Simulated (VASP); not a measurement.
# BN: single point with r2SCAN

BN:

```
B N
1.0
     0.00873    1.74583    1.74583
     1.74583    0.00873    1.74583
     1.75456    1.75456    0.00000
B N
1 1
Direct
  0.00000 0.00000 0.00000
  0.50000 0.50000 0.50000
```

This cell differs from its parent crystal: shear xy strain +1.0%.

- Program: VASP 6.6.1
- Task: single point
- Functional: r2SCAN
- Potentials or basis: VASP PAW PBE potentials, release 64 (B, N)
- Cutoff: 520 eV
- k mesh: 12 × 12 × 12
- Occupations: gaussian, width 0.01 eV
- Spin: no spin polarisation

```yaml
Pressure: 0.4 GPa
Band_gap_on_the_k_mesh: 1.24 eV (least direct gap 6.42 eV)
```

Stress tensor (GPa, compression positive):
```
 0.48 -6.65  0.00
-6.65  0.48  0.00
 0.00  0.00  0.39
```

Levels at points of the mesh, in eV from the valence-band top:
```csv
k point,band 2,band 3,band 4,band 5,band 6,band 7
"(0.00, 0.00, 0.00)",-1.13,-1.01,-0.88,9.73,13.03,13.07
"(0.50, 0.00, 0.00)",-13.21,-0.91,-0.83,5.58,5.65,7.74
"(0.50, 0.50, 0.00)",-12.43,-6.15,-5.84,1.24,9.51,15.74
"(0.00, 0.00, 0.50)",-13.31,-0.81,-0.74,5.71,5.80,7.95
"(0.50, 0.00, 0.50)",-12.43,-6.00,-6.00,1.25,9.50,15.78
```

Run time: 94 s on 1 thread of Intel(R) Xeon(R) Platinum 8259CL CPU @ 2.50GHz (Skylake/Cascade Lake) (shared host), peak memory 0.14 GiB.

Caveat: the cell differs from its parent crystal (shear xy strain +1.0%); the structure was generated, so it needn't be the stable form of BN; the PAW data sets were made with another functional, which shifts forces and pressure a little. A k mesh can miss the band edges.
